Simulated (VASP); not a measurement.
# SrVO3 (P1) in VASP: notebook

The runs below take SrVO3 through single point, with PBE+U.

Program: VASP 6.6.1. These are calculated values, not measurements. Logs are shortened: lines on timing, memory, paths and dates and some standing lists are left out, and cuts for length are marked.

### 1 The cell of the first run

The typed cell holds 5 atoms: a = 3.733 Å, b = 3.746 Å, c = 3.733 Å, α = 89.45°, β = 89.86°, γ = 89.98°.

### 2 Single point, PBE+U

Contents of POSCAR:

```
SrVO3
1.0
    3.7333380000      0.0005360000      0.0045080000
    0.0005360000      3.7455430000      0.0180890000
    0.0045080000      0.0180890000      3.7333210000
Sr V O
1 1 3
Direct
    0.5065320000      0.5022970000      0.5232120000
    0.0013110000      0.0018520000      0.0054210000
    0.4917810000      0.0112630000      0.0010630000
    0.9834710000      0.5043820000      0.0084510000
    0.9879530000      0.9967660000      0.5014030000
```

Contents of INCAR.step1:

```
SYSTEM = SrVO3
PREC     = Accurate       ! precision mode
ENCUT    = 520            ! plane-wave cutoff, eV
EDIFF    = 1E-6           ! SCF threshold, eV
ISMEAR   = -5             ! smearing method
SIGMA    = 0.1            ! smearing width, eV
LREAL    = .FALSE.        ! projectors in reciprocal space
LASPH    = .TRUE.         ! aspherical terms in the spheres
NELM     = 150            ! most SCF steps
ALGO     = Normal         ! electronic algorithm
ISIF     = 2              ! what is computed and relaxed
LWAVE    = .FALSE.        ! write WAVECAR
LCHARG   = .TRUE.         ! write CHGCAR
LMAXMIX  = 4              ! l up to which the mixer works
LDAU     = .TRUE.         ! DFT+U
LDAUTYPE = 2            
LDAUL    = -1 2 -1        ! shell
LDAUU    = 0 6.69 0       ! U, eV
LDAUJ    = 0 0 0        
LDAUPRINT= 1            
GGA      = PE             ! functional
NBANDS   = 28             ! bands
```

Contents of KPOINTS.step1:

```
regular mesh
0
G
  5 5 5
  0 0 0
```

Contents of INCAR.step2:

```
SYSTEM = SrVO3
PREC     = Accurate       ! precision mode
ENCUT    = 520            ! plane-wave cutoff, eV
EDIFF    = 1E-6           ! SCF threshold, eV
ISMEAR   = -5             ! smearing method
SIGMA    = 0.1            ! smearing width, eV
LREAL    = .FALSE.        ! projectors in reciprocal space
LASPH    = .TRUE.         ! aspherical terms in the spheres
NELM     = 150            ! most SCF steps
ALGO     = Normal         ! electronic algorithm
ISIF     = 2              ! what is computed and relaxed
LWAVE    = .FALSE.        ! write WAVECAR
LCHARG   = .FALSE.        ! write CHGCAR
LMAXMIX  = 4              ! l up to which the mixer works
LDAU     = .TRUE.         ! DFT+U
LDAUTYPE = 2            
LDAUL    = -1 2 -1        ! shell
LDAUU    = 0 6.69 0       ! U, eV
LDAUJ    = 0 0 0        
LDAUPRINT= 1            
GGA      = PE             ! functional
LORBIT   = 10             ! projections on sites
NEDOS    = 2001           ! points of the DOS
ICHARG   = 11             ! starting density
```

Contents of KPOINTS.step2:

```
regular mesh
0
G
  8 8 8
  0 0 0
```

Potentials or basis: VASP PAW PBE potentials, release 64 (Sr_sv, V_sv, O).

Run with:

```sh
cat potpaw_PBE.64/Sr_sv/POTCAR potpaw_PBE.64/V_sv/POTCAR potpaw_PBE.64/O/POTCAR > POTCAR
cp INCAR.step1 INCAR
cp KPOINTS.step1 KPOINTS
mpirun -np 1 vasp_std > vasp.out
cp INCAR.step2 INCAR
cp KPOINTS.step2 KPOINTS
mpirun -np 1 vasp_std > vasp.out
```

OUTCAR:

```text
SYSTEM = SrVO3
   PREC = Accurate
   ENCUT = 520
   EDIFF = 1E-6
   ISMEAR = -5
   LREAL = .FALSE.
   LASPH = .TRUE.
   NELM = 150
   ISIF = 2
   GGA = PE
   LORBIT = 10
   ICHARG = 11

 ion  position               nearest neighbor table
   1  0.507  0.502  0.523-   4 2.54   3 2.55   5 2.58   5 2.61   4 2.62   3 2.62   4 2.66   5 2.68
                             3 2.69   5 2.71   3 2.71   4 2.74   2 3.18   2 3.20   2 3.20   2 3.22
   2  0.001  0.002  0.005-   3 1.83   5 1.85   4 1.86   5 1.88   4 1.88   3 1.90   1 3.18   1 3.20
                             1 3.20   1 3.22   1 3.25   1 3.27   1 3.28   1 3.30
   3  0.492  0.011  0.001-   2 1.83   2 1.90   1 2.55   1 2.62   1 2.69   1 2.71
   4  0.983  0.504  0.008-   2 1.86   2 1.88   1 2.54   1 2.62   1 2.66   1 2.74
   5  0.988  0.997  0.501-   2 1.85   2 1.88   1 2.58   1 2.61   1 2.68   1 2.71

  LATTYP: Found a triclinic cell.
 ALAT       =     3.7333675446
 B/A-ratio  =     1.0032729630
 C/A-ratio  =     0.9999928257
 COS(alpha) =     0.0002925026
 COS(beta)  =     0.0024156662
 COS(gamma) =     0.0096746964

  Lattice vectors:

 A1 = (  -0.0045080000,  -0.0180890000,  -3.7333210000)
 A2 = (  -0.0005360000,  -3.7455430000,  -0.0180890000)
 A3 = (  -3.7333380000,  -0.0005360000,  -0.0045080000)

Analysis of symmetry for initial positions (statically):
=====================================================================
 Subroutine PRICEL returns:
 Original cell was already a primitive cell.

 Routine SETGRP: Setting up the symmetry group for a
 triclinic supercell.

 Subroutine GETGRP returns: Found  1 space group operations
 (whereof  1 operations were pure point group operations)
 out of a pool of  2 trial point group operations.

The static configuration has the point symmetry C_1 .

Analysis of symmetry for dynamics (positions and initial velocities):
=====================================================================
 Subroutine PRICEL returns:
 Original cell was already a primitive cell.

 Routine SETGRP: Setting up the symmetry group for a
 triclinic supercell.

 Subroutine GETGRP returns: Found  1 space group operations
 (whereof  1 operations were pure point group operations)
 out of a pool of  2 trial point group operations.

The dynamic configuration has the point symmetry C_1 .

 Subroutine INISYM returns: Found  1 space group operations
 (whereof  1 operations are pure point group operations),
 and found     1 'primitive' translations

----------------------------------------------------------------------------------------

                                     Primitive cell

  volume of cell :      52.2031

  direct lattice vectors                    reciprocal lattice vectors
     3.733338000  0.000536000  0.004508000     0.267857204 -0.000036770 -0.000323260
     0.000536000  3.745543000  0.018089000    -0.000036770  0.266990239 -0.001293599
     0.004508000  0.018089000  3.733321000    -0.000323260 -0.001293599  0.267864686

  length of vectors
     3.733340760  3.745586718  3.733367545     0.267857401  0.266993375  0.267868005

  position of ions in fractional coordinates (direct lattice)
     0.506532000  0.502297000  0.523212000
     0.001311000  0.001852000  0.005421000
     0.491781000  0.011263000  0.001063000
     0.983471000  0.504382000  0.008451000
     0.987953000  0.996766000  0.501403000

  ion indices of the primitive-cell ions
[... 74 lines left out ...]
   ISPIN  =      1    spin polarized calculation?
   LNONCOLLINEAR =      F non collinear calculations
   LSORBIT =      F    spin-orbit coupling
   LASPH  =      T    aspherical Exc in radial PAW
   ENCUT  =  520.0 eV  38.22 Ry    6.18 a.u.   6.94  6.96  6.94*2*pi/ulx,y,z
   NELM   =    150;   NELMIN=  2; NELMDL=  0     # of ELM steps
   EDIFF  = 0.1E-05   stopping-criterion for ELM
   LREAL  =      F    real-space projection
   EDIFFG = 0.1E-04   stopping-criterion for IOM
   NSW    =      0    number of steps for IOM
   IBRION =     -1    ionic relax: 0-MD 1-quasi-New 2-CG
   NFREE  =      0    steps in history (QN), initial steepest desc. (CG)
   ISIF   =      2    stress and relaxation
   ISYM   =      2    0-nonsym 1-usesym 2-fastsym
   POTIM  = 0.5000    time-step for ionic-motion
   TEBEG  =    0.0;   TEEND  =   0.0 temperature during run
   PSTRESS=    0.0 pullay stress
   NELECT =      41.0000    total number of electrons
   NUPDOWN=      -1.0000    fix difference up-down
   EMIN   =  10.00;   EMAX   =-10.00  energy-range for DOS
   EFERMI =   0.00;   METHOD = LEGACY
   ISMEAR =    -5;   SIGMA  =   0.10  broadening in eV -4-tet -1-fermi 0-gaus
   EFERMI_NEDOS =   21; number of points for ismear=-14 and -15
   IALGO  =     38    algorithm
   IMIX   =      4    mixing-type and parameters
     AMIX     =   0.40;   BMIX     =  1.00
     AMIX_MAG =   1.60;   BMIX_MAG =  1.00
  volume/ion in A,a.u.               =      10.44        70.46
  Fermi-wavevector in a.u.,A,eV,Ry     =   1.510441  2.854321 31.040787  2.281434
  Thomas-Fermi vector in A             =   2.620631
   LORBIT       =     10    0 simple, 1 ext, 2 COOP (PROOUT), +10 PAW based schemes
 LDA+U is selected, type is set to LDAUTYPE =  2
   angular momentum for each species LDAUL =    -1    2   -1
   U (eV)           for each species LDAUU =   0.0  6.7  0.0
   J (eV)           for each species LDAUJ =   0.0  0.0  0.0
   GGA     = PE    functional components
   LHFCALC =     F    Hartree Fock is set to
   AEXX    =    0.0000 exact exchange contribution
   IVDW    =     0    specifies the selected vdW correction
   LEPSILON=     F    determine dielectric tensor
   LRPA    =     F    only Hartree local field effects (RPA)
 non-spin polarized calculation
 Fermi weights with tetrahedron method with Bloechl corrections
  energy-cutoff  :      520.00
  volume of cell :       52.20
 maximum number of plane-waves:      1421

atom =   2  type =  2  l = 2

 onsite density matrix

spin component  1

  0.2811  0.0078  0.0000  0.0116  0.0008
  0.0078  0.2683 -0.0011  0.0095  0.0021
  0.0000 -0.0011  0.3208 -0.0005 -0.0021
  0.0116  0.0095 -0.0005  0.2819 -0.0003
  0.0008  0.0021 -0.0021 -0.0003  0.3197

spin component  2

  0.2811  0.0078  0.0000  0.0116  0.0008
  0.0078  0.2683 -0.0011  0.0095  0.0021
  0.0000 -0.0011  0.3208 -0.0005 -0.0021
  0.0116  0.0095 -0.0005  0.2819 -0.0003
  0.0008  0.0021 -0.0021 -0.0003  0.3197

 occupancies and eigenvectors

  o =  0.2630  v =  0.1602 -0.9166 -0.0142  0.3647  0.0328  0.0000  0.0000  0.0000  0.0000  0.0000      0.0000  0.0000  0.0000  0.0000  0.0000  0.0000  0.0000  0.0000  0.0000  0.0000
  o =  0.2630  v =  0.0000  0.0000  0.0000  0.0000  0.0000  0.1602 -0.9166 -0.0142  0.3647  0.0328      0.0000  0.0000  0.0000  0.0000  0.0000  0.0000  0.0000  0.0000  0.0000  0.0000
  o =  0.2700  v =  0.0000  0.0000  0.0000  0.0000  0.0000  0.7576 -0.1228 -0.0099 -0.6409 -0.0113      0.0000  0.0000  0.0000  0.0000  0.0000  0.0000  0.0000  0.0000  0.0000  0.0000
  o =  0.2700  v =  0.7576 -0.1228 -0.0099 -0.6409 -0.0113  0.0000  0.0000  0.0000  0.0000  0.0000      0.0000  0.0000  0.0000  0.0000  0.0000  0.0000  0.0000  0.0000  0.0000  0.0000
  o =  0.2981  v = -0.6318 -0.3768 -0.0274 -0.6750  0.0487  0.0000  0.0000  0.0000  0.0000  0.0000      0.0000  0.0000  0.0000  0.0000  0.0000  0.0000  0.0000  0.0000  0.0000  0.0000
  o =  0.2981  v =  0.0000  0.0000  0.0000  0.0000  0.0000 -0.6318 -0.3768 -0.0274 -0.6750  0.0487      0.0000  0.0000  0.0000  0.0000  0.0000  0.0000  0.0000  0.0000  0.0000  0.0000
  o =  0.3182  v =  0.0219  0.0214  0.6262 -0.0016  0.7791  0.0000  0.0000  0.0000  0.0000  0.0000      0.0000  0.0000  0.0000  0.0000  0.0000  0.0000  0.0000  0.0000  0.0000  0.0000
  o =  0.3182  v =  0.0000  0.0000  0.0000  0.0000  0.0000  0.0219  0.0214  0.6262 -0.0016  0.7791      0.0000  0.0000  0.0000  0.0000  0.0000  0.0000  0.0000  0.0000  0.0000  0.0000
  o =  0.3225  v =  0.0000  0.0000  0.0000  0.0000  0.0000 -0.0273 -0.0486  0.7790 -0.0240 -0.6241      0.0000  0.0000  0.0000  0.0000  0.0000  0.0000  0.0000  0.0000  0.0000  0.0000
  o =  0.3225  v = -0.0273 -0.0486  0.7790 -0.0240 -0.6241  0.0000  0.0000  0.0000  0.0000  0.0000      0.0000  0.0000  0.0000  0.0000  0.0000  0.0000  0.0000  0.0000  0.0000  0.0000

 number of electron      40.9999995 magnetization

 Free energy of the ion-electron system (eV)
  ---------------------------------------------------
  ext. energy  EPLUGINS =         0.00000000
  ---------------------------------------------------
  free energy    TOTEN  =       -31.80018075 eV

  energy without entropy =      -31.80018075  energy(sigma->0) =      -31.80018075

 E-fermi :   7.8383     XC(G=0): -12.0351

 val. band max:        7.9160860849   @ k =  -0.2500   0.2500  -0.0000
 cond. band min:       7.8601611798   @ k =   0.2500   0.0000   0.2500
 fundamental gap:     -0.0559249050
 Fermi energy:         7.8383348520

 k-point     1 :       0.0000    0.0000    0.0000
  band No.  band energies     occupation
      1     -59.5283      2.00000
      2     -33.3990      2.00000
      3     -33.3822      2.00000
      4     -33.3305      2.00000
      5     -27.1236      2.00000
      6     -13.0158      2.00000
[... 637 lines left out ...]
     23       8.6982      0.00000
     24       9.9736      0.00000

 [... further k-points ...]

------------------------ aborting loop because EDIFF is reached ----------------------------------------

  FORCE on cell =-STRESS in cart. coord.  units (eV):
  Direction    XX          YY          ZZ          XY          YZ          ZX
  --------------------------------------------------------------------------------------
  -------------------------------------------------------------------------------------
  Total       10.0025608      9.4393104      9.8445883      0.0401175     -0.5210938     -0.0624689
  in kB      306.9906548    289.7038217    302.1422886      1.2312547    -15.9929977     -1.9172448
  external PRESSURE =     299.6122551 kB  Pullay stress =       0.0000000 kB

 VOLUME and BASIS-vectors are now :
 -----------------------------------------------------------------------------
  energy-cutoff  :      520.00
  volume of cell :       52.20
      direct lattice vectors                 reciprocal lattice vectors
     3.733338000  0.000536000  0.004508000     0.267857204 -0.000036770 -0.000323260
     0.000536000  3.745543000  0.018089000    -0.000036770  0.266990239 -0.001293599
     0.004508000  0.018089000  3.733321000    -0.000323260 -0.001293599  0.267864686

 POSITION                                       TOTAL-FORCE (eV/Angst)
 -----------------------------------------------------------------------------------
      1.89368      1.89111      1.96469        -0.314912      0.044828     -0.491570
      0.00492      0.00704      0.02028        -0.860895      0.194832     -0.042289
      1.83600      0.04247      0.00639         0.457171     -0.224504      0.126711
      3.67194      1.88986      0.04511         0.421715     -0.186285     -0.049261
      3.69116      3.74303      1.89438         0.296921      0.171130      0.456409
 -----------------------------------------------------------------------------------
    total drift:                                0.002821      0.001888      0.002736

  FREE ENERGIE OF THE ION-ELECTRON SYSTEM (eV)
  ---------------------------------------------------
  free  energy   TOTEN  =       -31.8001807478 eV

  energy  without entropy=      -31.8001807478  energy(sigma->0) =      -31.80018075

 total charge

# of ion       s       p       d       tot
------------------------------------------
    1        2.006   5.824   0.270   8.100
    2        2.332   6.438   2.910  11.679
    3        1.569   3.548   0.000   5.117
    4        1.568   3.547   0.000   5.115
    5        1.569   3.548   0.000   5.116
--------------------------------------------------
tot          9.043  22.905   3.180  35.128
```

Wall time 2.3 min (1 thread of Intel Xeon 6975P-C (Granite Rapids), shared host); peak memory 0.41 GiB.

What came out:

| Property | Result |
| --- | --- |
| Valence electrons inside the program's atomic spheres | Sr 8.10; V 11.68; O 5.12 |

Eigenvalues of the final occupation matrices:
| site | spin | trace | eigenvalues |
| --- | --- | --- | --- |
| site 2 d | 1 | 1.47 | 0.26 0.27 0.30 0.32 0.32 |
| site 2 d | 2 | 1.47 | 0.26 0.27 0.30 0.32 0.32 |

Caveat: an odd number of electrons without spin polarisation forces a metal; a magnetic or distorted state may lie lower; the run has no spin polarisation; U without spin polarisation on a metal has little footing; tetrahedron occupations give inexact forces and stress in metals.

### 3 Single point, PBE+U, collinear spin, ferromagnetic start

Contents of INCAR:

```
  PREC = Accurate
  ENCUT = 520
  EDIFF = 1E-6
  ISMEAR = -5
  SIGMA = 0.1
  LREAL = F
  LASPH = T
  NELM = 150
  ALGO = Normal
  ISIF = 2
  LWAVE = F
  LCHARG = T
  ISPIN = 2
  MAGMOM = 0 2 0 0 0
  LORBIT = 11
  LMAXMIX = 4
  LDAU = T
  LDAUTYPE = 2
  LDAUL = -1 2 -1
  LDAUU = 0 6.69 0
  LDAUJ = 0 0 0
  LDAUPRINT = 1
  GGA = PE
  LELF = T
  LVHAR = T
  NBANDS = 32
```

Contents of KPOINTS:

```
Automatic mesh
0
Gamma
  5 5 5
```

POSCAR is that of step 2.

Potentials or basis: VASP PAW PBE potentials, release 64 (Sr_sv, V_sv, O).

Run with:

```sh
cat potpaw_PBE.64/Sr_sv/POTCAR potpaw_PBE.64/V_sv/POTCAR potpaw_PBE.64/O/POTCAR > POTCAR
mpirun -np 1 vasp_std > vasp.out
```

It took 3.3 min on 1 thread of Intel Xeon 6975P-C (Granite Rapids), shared host; peak memory 0.28 GiB.

Results (log left out):

| Quantity | Value |
| --- | --- |
| Free energy | -32.4441 eV |
| Pressure | 34.7 GPa |
| Largest force | 0.721 eV/Å |
| Band gap on the k mesh | zero (filled and empty bands overlap) |
| Net moment | 1.00 μB per cell |
| Site moments | Sr -0.00; V +1.17; O -0.07, -0.06 (each value once) μB |
| Valence electrons inside the program's atomic spheres | Sr 8.10; V 11.67; O 5.13 |

Forces in eV/Å, atoms in the order of the input:
```
Sr  -0.311  0.027 -0.498
V   -0.678  0.241 -0.042
O    0.490 -0.182  0.143
O    0.308 -0.192 -0.107
O    0.191  0.106  0.505
```

Stress tensor (GPa, compression positive):
```
34.95  0.98  0.75
 0.98 34.12 -0.45
 0.75 -0.45 35.05
```

Levels at points of the mesh, in eV from the Fermi level:
Spin up:
| k point | band 19 | band 20 | band 21 | band 22 | band 23 | band 24 |
| --- | --- | --- | --- | --- | --- | --- |
| (0.00, 0.00, 0.00) | -2.30 | -1.70 | -1.68 | -1.46 | 0.71 | 2.40 |
Spin down:
```csv
k point,band 18,band 19,band 20,band 21,band 22,band 23
"(0.00, 0.00, 0.00)",-1.82,-1.78,-1.75,1.58,2.24,2.27
```

Eigenvalues of the final occupation matrices:
| site | spin | trace | eigenvalues |
| --- | --- | --- | --- |
| site 2 d | 1 | 2.05 | 0.15 0.33 0.33 0.62 0.62 |
| site 2 d | 2 | 0.89 | 0.09 0.09 0.11 0.30 0.31 |

Caveat: the cell stands under pressure; tetrahedron occupations give inexact forces and stress in metals. The state reached can hang on the start; a lower one may exist.

The gap in the log of VASP goes by the Fermi energy; the results here count the filled bands.